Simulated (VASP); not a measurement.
Runs of VASP 6.6.1 on RaSe. The structure is that of space group F-43m (No. 216), or close to it. The cells are those of the table. 

```tsv
level	potentials or basis	cell	k mesh	cutoff (eV)	gap on the mesh (eV)	pressure (GPa)
PBE	VASP PAW PBE potentials, release 64 (Ra_sv, Se)	a = 5.288 Å, angles 60.0°, 2 atoms	8 × 8 × 8	500	2.00	0.5
LDA	VASP PAW LDA potentials, release 64 (Ra_sv, Se)	a = 5.324 Å, angles 60.0°, 2 atoms	6 × 6 × 6	500	1.71	-1.7
PBE	VASP PAW PBE potentials, release 64 (Ra_sv, Se)	a = 5.647 Å, angles 60.0°, 2 atoms	4 × 4 × 4	500	1.78	-2.7
PBE	VASP PAW PBE potentials, release 64 (Ra_sv, Se)	a = 5.359 Å, angles 60.0°, 2 atoms	6 × 6 × 6	500	1.96	-0.4
r2SCAN	VASP PAW PBE potentials, release 64 (Ra_sv, Se)	a = 5.324 Å, angles 60.0°, 2 atoms	8 × 8 × 8	550	2.32	(a)
PBE	VASP PAW PBE potentials, release 64 (Ra_sv, Se)	a = 5.552 Å, angles 60.0°, 2 atoms	4 × 4 × 4	500	1.84	(b)
PBE	VASP PAW PBE potentials, release 64 (Ra_sv, Se)	a = 5.394 Å, angles 60.0°, 2 atoms	8 × 8 × 8	500	1.94	-0.8
PBEsol	VASP PAW PBE potentials, release 64 (Ra_sv, Se)	a = 5.324 Å, angles 60.0°, 2 atoms	6 × 6 × 6	500	1.87	-1.0
```

Alike in all rows: task single point; no spin polarisation; smearing gaussian 0.05 eV.

Estimate the missing entries.

(a) -0.1; (b) -2.1.

Caveats: spin-orbit coupling is left out, which moves the levels of the heavy elements; the PAW data sets were made with another functional, which shifts forces and pressure a little (at least some runs).

A k mesh can miss the band edges, and the runs leave out spin-orbit coupling on Ra, Se.

Wall-clock times with 2 atoms in the input: LDA single point, 27 s; PBE single point (5 runs), 28 s to 2.8 min each; PBEsol single point, 37 s; r2SCAN single point, 9.4 min. They ran on one MPI rank of Intel Xeon 8259CL or Intel Xeon Platinum 8259CL (Skylake/Cascade Lake). Launch command: `mpirun -np 1 vasp_std > vasp.out`. Each time covers all that its run computed. The hosts were shared with other jobs, which can slow a run.
